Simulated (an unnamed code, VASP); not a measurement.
# Sc2SnS: VASP beside the unnamed code

Contents of INCAR:

```
SYSTEM = Sc2SnS
  ALGO = Normal
  EDIFF = 1E-6
  EDIFFG = -0.01
  ENCUT = 600
  GGA = PE
  IBRION = 2
  ISIF = 3
  ISMEAR = 0
  LASPH = .True.
  LCHARG = .False.
  LREAL = .False.
  LWAVE = .False.
  NELM = 80
  NSW = 100
  PREC = Accurate
  SIGMA = 0.1
```

The input KPOINTS:

```
k-points
0
Gamma
  18 18 6
  0 0 0
```

File POSCAR:

```
Sc2SnS
1.0
    3.5398932593      0.0000000000      0.0000000000
   -1.7699466297      3.0656374893      0.0000000000
    0.0000000000      0.0000000000      7.7396031772
Sc Sn S
2 1 1
Direct
    0.6666666667      0.3333333333      0.2092486045
    0.6666666667      0.3333333333      0.7907513955
    0.0000000000      0.0000000000      0.5000000000
    0.3333333333      0.6666666667      0.0000000000
```

Input for the unnamed code:

```yaml
crystal:
  lattice:
    - [3.5398932593, 0.0, 0.0]
    - [-1.7699466297, 3.0656374893, 0.0]
    - [0.0, 0.0, 7.7396031772]
  atoms:
    - { symbol: Sc, position: [0.6666666667, 0.3333333333, 0.2092486045] }
    - { symbol: Sc, position: [0.6666666667, 0.3333333333, 0.7907513955] }
    - { symbol: Sn, position: [0.0, 0.0, 0.5] }
    - { symbol: S, position: [0.3333333333, 0.6666666667, 0.0] }
basis:
  ecutwfc: 420
kpoints:
  mp_grid: { grid: [18, 18, 6] }
hamiltonian:
  xc: pbe
scf:
  occupations: { method: gaussian, width: 0.1 }
output:
  forces: true
  stress: true
  eigenvalues: true
  write_density: true
  write_potential: true
  elf: true
  volumetric_format: npy
relax:
  adjacent_minimum: "off"
  f_tol: 0.01
  max_steps: 80
  cell: { stress_tol: 0.05 }
```

Change from the starting cell: species swapped into the Co2SbAs type (P-6m2, No. 187).

Alike in both runs: task relaxation of cell and atoms; functional PBE; k mesh 18 × 18 × 6; occupations gaussian, width 0.1 eV; no spin polarisation.

|  | VASP | unnamed code |
| --- | --- | --- |
| version | VASP 6.6.1 | unnamed code |
| potentials or method | VASP PAW PBE potentials, release 64 (Sc_sv, Sn_d, S) | scalar-relativistic, plane waves, PAW |
| plane-wave cutoff (eV) | 600 | 420 |
| valence electrons in the cell | 42 | 42 |

The unnamed code gave:

```
gap on the k mesh at the Fermi level, each at its own relaxed structure (eV)  : none
relaxed volume (Å³/atom)                                                      : 21.03
relaxed length of the cell vector where the two differ most in proportion (Å) : 3.548
```

**Question.** Estimate VASP's values.

**Answer.** gap on the k mesh at the Fermi level, each at its own relaxed structure (eV): none; relaxed volume (Å³/atom): 21.07; relaxed length of the cell vector where the two differ most in proportion (Å): 3.550.

A gap of «none» marks a metal or a gap that the smearing closes.

Cost of the runs:

|  | VASP | unnamed code |
| --- | --- | --- |
| wall time | not given | 282 s |
| run on | 1 core | 1 thread |
| processor | Intel Xeon 8259CL | Intel Xeon at 2.5 GHz (Skylake/Cascade Lake) |
| launch command | `mpirun -np 1 vasp_std > vasp.out` | `dft run input.yaml --threads 1 --pin off --max-ram 2560MiB --backend cpu --events-out ev --progress --plain --runs-dir out` |

Each time is that of a single run on a shared host, so it is rough. The unnamed code's time covers its whole relaxation, of 4 steps. The unnamed code was a development build. These times show the scale of the cost.
